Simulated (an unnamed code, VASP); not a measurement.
**TiC in VASP and in the unnamed code**

Contents of POSCAR:

```
TiC
1.0
    0.0000000000      2.1640000000      2.1640000000
    2.1640000000      0.0000000000      2.1640000000
    2.1640000000      2.1640000000      0.0000000000
Ti C
1 1
Direct
   -0.0519870610     -0.0519870610      0.0519870610
    0.5000000000      0.5000000000      0.5000000000
```

INCAR.step1

```
SYSTEM = TiC
ALGO     = Normal         ! electronic algorithm
EDIFF    = 1E-4           ! SCF threshold, eV
ENCUT    = 520            ! plane-wave cutoff, eV
GGA      = PE             ! functional
ISMEAR   = 0              ! smearing method
LASPH    = .True.         ! aspherical terms in the spheres
LCHARG   = .False.        ! write CHGCAR
LREAL    = .False.        ! projectors in reciprocal space
LWAVE    = .True.         ! write WAVECAR
NBANDS   = 15             ! bands
NELM     = 100            ! most SCF steps
PREC     = Accurate       ! precision mode
SIGMA    = 0.15           ! smearing width, eV
```

File INCAR.step2:

```
SYSTEM = TiC
ALGO     = Normal         ! electronic algorithm
EDIFF    = 1E-6           ! SCF threshold, eV
ENCUT    = 520            ! plane-wave cutoff, eV
ISIF     = 2              ! what is computed and relaxed
ISMEAR   = 0              ! smearing method
ISTART   = 1            
LASPH    = .True.         ! aspherical terms in the spheres
LCHARG   = .False.        ! write CHGCAR
LMIXTAU  = .True.       
LREAL    = .False.        ! projectors in reciprocal space
LWAVE    = .False.        ! write WAVECAR
METAGGA  = R2SCAN         ! meta-GGA
NBANDS   = 15             ! bands
NELM     = 100            ! most SCF steps
PREC     = Accurate       ! precision mode
SIGMA    = 0.15           ! smearing width, eV
```

File KPOINTS:

```
k-points
0
Gamma
  18 18 18
  0 0 0
```

Input for the unnamed code:

```yaml
crystal:
  lattice:
    - [0.0, 2.164, 2.164]
    - [2.164, 0.0, 2.164]
    - [2.164, 2.164, 0.0]
  atoms:
    - { symbol: Ti, position: [-0.051987061, -0.051987061, 0.051987061] }
    - { symbol: C, position: [0.5, 0.5, 0.5] }
basis:
  ecutwfc: 500
kpoints:
  mp_grid: { grid: [18, 18, 18] }
hamiltonian:
  xc: r2scan
scf:
  occupations: { method: gaussian, width: 0.15 }
output:
  forces: true
  stress: true
  eigenvalues: true
```

Change from the starting cell: all Ti atoms moved +0.225 Å, as atom 1 towards its neighbour atom 2 (C) at 2.164 Å.

Alike in both runs: task single point; functional r2SCAN; k mesh 18 × 18 × 18; occupations gaussian, width 0.15 eV; no spin polarisation.

|  | VASP | unnamed code |
| --- | --- | --- |
| version | VASP 6.6.1 | unnamed code |
| potentials or method | VASP PAW PBE potentials, release 64 (Ti_sv, C) | scalar-relativistic, plane waves, PAW |
| plane-wave cutoff (eV) | 520 | 500 |
| valence electrons in the cell | 16 | 16 |

VASP gave:

```
gap on the k mesh at the Fermi level (eV)                     : none
pressure (GPa)                                                : 7.2
traceless stress, the component that is largest in VASP (GPa) : 11.42
rms of the force components (eV/Å)                            : 1.338
```

What did the unnamed code give for the same quantities?

gap on the k mesh at the Fermi level (eV): none; pressure (GPa): 6.2; traceless stress, the component that is largest in VASP (GPa): 11.09; rms of the force components (eV/Å): 1.304.

VASP's potentials were made for PBE, not for r2SCAN. Atom by atom the forces differ by 0.034 eV/Å (rms over components). A gap of «none» marks a metal or a gap that the smearing closes.

Time and hardware:

- unnamed code: 46 s of wall time on 1 thread of an Intel Xeon at 2.5 GHz (Skylake/Cascade Lake), started by `dft run input.yaml --threads 1 --pin off --max-ram 2560MiB --backend cpu --events-out ev --progress --plain --runs-dir out`.

Each run was timed once on a host shared with other jobs, which can slow it. A time includes anything else that the run computed. The unnamed code was a development build.
